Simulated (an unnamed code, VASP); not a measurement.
## W2I in VASP and in the unnamed code

File INCAR:

```
PREC = Accurate ; ENCUT = 600
EDIFF = 1E-6 ; ISMEAR = 0
SIGMA = 0.1 ; LREAL = F
LASPH = T ; NELM = 100
ALGO = Normal ; ISIF = 3
LWAVE = F ; LCHARG = F
GGA = PE ; IBRION = 2
NSW = 90 ; EDIFFG = -0.04
```

File KPOINTS:

```
Automatic mesh
0
Gamma
  4 4 4
```

File POSCAR:

```
W2I
1.0
    0.0000000000      3.3165158216      3.3165158216
    3.3165158216      0.0000000000      3.3165158216
    3.3165158216      3.3165158216      0.0000000000
W I
2 1
Direct
    0.2500000000      0.2500000000      0.2500000000
    0.7500000000      0.7500000000      0.7500000000
    0.0000000000      0.0000000000      0.0000000000
```

Input for the unnamed code:

```yaml
crystal:
  lattice:
    - [0.0, 3.3165158216, 3.3165158216]
    - [3.3165158216, 0.0, 3.3165158216]
    - [3.3165158216, 3.3165158216, 0.0]
  atoms:
    - { symbol: W, position: [0.25, 0.25, 0.25] }
    - { symbol: W, position: [0.75, 0.75, 0.75] }
    - { symbol: I, position: [0.0, 0.0, 0.0] }
basis:
  ecutwfc: 420
kpoints:
  mp_grid: { grid: [4, 4, 4] }
hamiltonian:
  xc: pbe
scf:
  occupations: { method: gaussian, width: 0.1 }
  lower_state_search: "off"
output:
  forces: true
  stress: true
  eigenvalues: true
relax:
  adjacent_minimum: "off"
  f_tol: 0.04
  max_steps: 70
  cell: { stress_tol: 0.4 }
```

Alike in both runs: task relaxation of cell and atoms; functional PBE; k mesh 4 × 4 × 4; occupations gaussian, width 0.1 eV; no spin polarisation.

|  | VASP | unnamed code |
| --- | --- | --- |
| version | VASP 6.6.1 | unnamed code |
| potentials or method | VASP PAW PBE potentials, release 64 (W_sv, I), cutoff 600 eV | scalar-relativistic, plane waves, PAW |
| valence electrons in the cell | 35 | 45 |

```tsv
	VASP	unnamed code	unnamed code less VASP
gap on the k mesh at the Fermi level, each at its own relaxed structure (eV)	none	none	-
relaxed volume (Å³/atom)	20.48	20.51	+0.028
relaxed length of the cell vector where the two differ most in proportion (Å)	4.429	4.431	+0.0020
```

A gap of «none» marks a metal or a gap that the smearing closes. VASP's potentials hold 35 valence electrons a cell and the unnamed code's 45, so a difference there can come from the potentials and not from the codes.

The k mesh is coarse, so the values compare programs but aren't converged. Spin-orbit coupling is off throughout. Noted on VASP's run: the volume moved by over 15 %.

How long it took:

- unnamed code: 11 s of wall time on 1 thread of an Intel Xeon Platinum 8259CL (Skylake/Cascade Lake), started by `dft run input.yaml --threads 1 --pin off --max-ram 2560MiB --backend cpu --events-out ev --progress --plain --runs-dir out`.

Each run was timed once on a host shared with other jobs, which can slow it. The unnamed code's time covers its whole relaxation, of 5 steps. The unnamed code was a development build.
